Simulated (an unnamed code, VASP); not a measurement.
## One calculation of AlCu3, two programs

POSCAR

```
AlCu3
1.0
    0.0000000000      2.8906715113      2.8906715113
    2.8906715113      0.0000000000      2.8906715113
    2.8906715113      2.8906715113      0.0000000000
Al Cu
1 3
Direct
    0.0000000000      0.0000000000      0.0000000000
    0.5000000000      0.5000000000      0.5000000000
    0.2500000000      0.2500000000      0.2500000000
    0.7500000000      0.7500000000      0.7500000000
```

File INCAR.step1:

```
PREC = Accurate
ENCUT = 520
ISMEAR = 0
SIGMA = 0.15
LREAL = F
LASPH = T
NELM = 100
NBANDS = 26
GGA = PE
ALGO = Normal
EDIFF = 1E-4
LWAVE = T
LCHARG = F
```

Contents of INCAR.step2:

```
PREC = Accurate
ENCUT = 520
EDIFF = 1E-6
ISMEAR = 0
SIGMA = 0.15
LREAL = F
LASPH = T
NELM = 100
ALGO = Normal
ISIF = 2
LWAVE = F
LCHARG = T
METAGGA = R2SCAN
LMIXTAU = T
LELF = T
LVHAR = T
NBANDS = 26
ISTART = 1
```

KPOINTS

```
Automatic mesh
0
Gamma
  14 14 14
```

Input for the unnamed code:

```yaml
crystal:
  lattice:
    - [0.0, 2.8906715247, 2.8906715247]
    - [2.8906715247, 0.0, 2.8906715247]
    - [2.8906715247, 2.8906715247, 0.0]
  atoms:
    - { symbol: Al, position: [0.0, 0.0, 0.0] }
    - { symbol: Cu, position: [0.5, 0.5, 0.5] }
    - { symbol: Cu, position: [0.25, 0.25, 0.25] }
    - { symbol: Cu, position: [0.75, 0.75, 0.75] }
basis:
  ecutwfc: 500
kpoints:
  mp_grid: { grid: [14, 14, 14] }
hamiltonian:
  xc: r2scan
scf:
  occupations: { method: gaussian, width: 0.15 }
output:
  forces: true
  stress: true
  eigenvalues: true
```

Alike in both runs: task single point; functional r2SCAN; k mesh 14 × 14 × 14; occupations gaussian, width 0.15 eV; no spin polarisation.

|  | VASP | unnamed code |
| --- | --- | --- |
| version | VASP 6.6.1 | unnamed code |
| potentials or method | VASP PAW PBE potentials, release 64 (Al, Cu) | scalar-relativistic, plane waves, PAW |
| plane-wave cutoff (eV) | 520 | 500 |
| valence electrons in the cell | 36 | 60 |

```csv
,VASP,unnamed code,unnamed code less VASP
gap on the k mesh at the Fermi level (eV),none,none,-
pressure (GPa),0.3,0.0,-0.24
```

VASP's potentials were made for PBE, not for r2SCAN. A gap of «none» marks a metal or a gap that the smearing closes. With one functional, cell and mesh, what is left measures potentials, basis and numerics. VASP's potentials hold 36 valence electrons a cell and the unnamed code's 60, so a difference there can come from the potentials and not from the codes.

Run times:

|  | unnamed code | VASP |
| --- | --- | --- |
| wall time | 28 s | not given |
| run on | 2 threads | 1 core |
| processor | Intel Xeon at 2.5 GHz (Skylake/Cascade Lake) | AMD EPYC 7R13 (Zen 3) |
| launch command | `dft run input.yaml --threads 2 --pin off --max-ram 5120MiB --backend cpu --events-out ev --progress --plain --runs-dir out` | `mpirun -np 1 vasp_std > vasp.out` |

Each run was timed once on a shared host, so it is rough. A time includes anything else that the run computed. The unnamed code was a development build.
